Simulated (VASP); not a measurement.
A run of VASP 6.6.1:

POSCAR

```
GaN
1.0
    0.0000000000      2.2230441631      2.2230441631
    2.2230441631      0.0000000000      2.2230441631
    2.2230441631      2.2230441631      0.0000000000
Ga N
1 1
Direct
    0.0000000000      0.0000000000      0.0000000000
    0.2500000000      0.2500000000      0.2500000000
```

The input INCAR.step1:

```
SYSTEM = GaN
PREC = Accurate
ENCUT = 1000
EDIFF = 1E-5
ISMEAR = -1
SIGMA = 0.05
LREAL = .FALSE.
LASPH = .TRUE.
NELM = 120
ALGO = Normal
ISIF = 2
LWAVE = .TRUE.
LCHARG = .FALSE.
NBANDS = 16
GGA = PE
GGA_COMPAT = .FALSE.
```

Contents of INCAR.step2:

```
SYSTEM = GaN
PREC = Accurate
ENCUT = 1000
EDIFF = 1E-6
ISMEAR = -1
SIGMA = 0.05
LREAL = .FALSE.
LASPH = .TRUE.
NELM = 120
ALGO = Normal
ISIF = 2
LWAVE = .FALSE.
LCHARG = .FALSE.
GGA = B5
LHFCALC = .TRUE.
AEXX = 0.5
ALDAX = 0.5
AGGAX = 0.5
AGGAC = 1.0
ALDAC = 0.0
PRECFOCK = Normal
NBANDS = 16
ISTART = 1
GGA_COMPAT = .FALSE.
```

KPOINTS

```
Automatic mesh
0
G
  5 5 5
  0 0 0
```

Potentials or basis: VASP PAW PBE potentials, release 64 (Ga_d, N_h).

The run is started by

```sh
$ cat potpaw_PBE.64/Ga_d/POTCAR potpaw_PBE.64/N_h/POTCAR > POTCAR
$ cp INCAR.step1 INCAR
$ mpirun -np 1 vasp_std > vasp.out
$ cp INCAR.step2 INCAR
$ mpirun -np 1 vasp_std > vasp.out
```

Hardware: 1 thread of AMD EPYC 9R45 96-Core Processor (Zen 5) (shared host).

Problem. Estimate the wall time of this run.

Solution. It took 16 min on 1 thread of AMD EPYC 9R45 96-Core Processor (Zen 5), on a shared host, peak memory 0.18 GiB. Counts: k points 10.
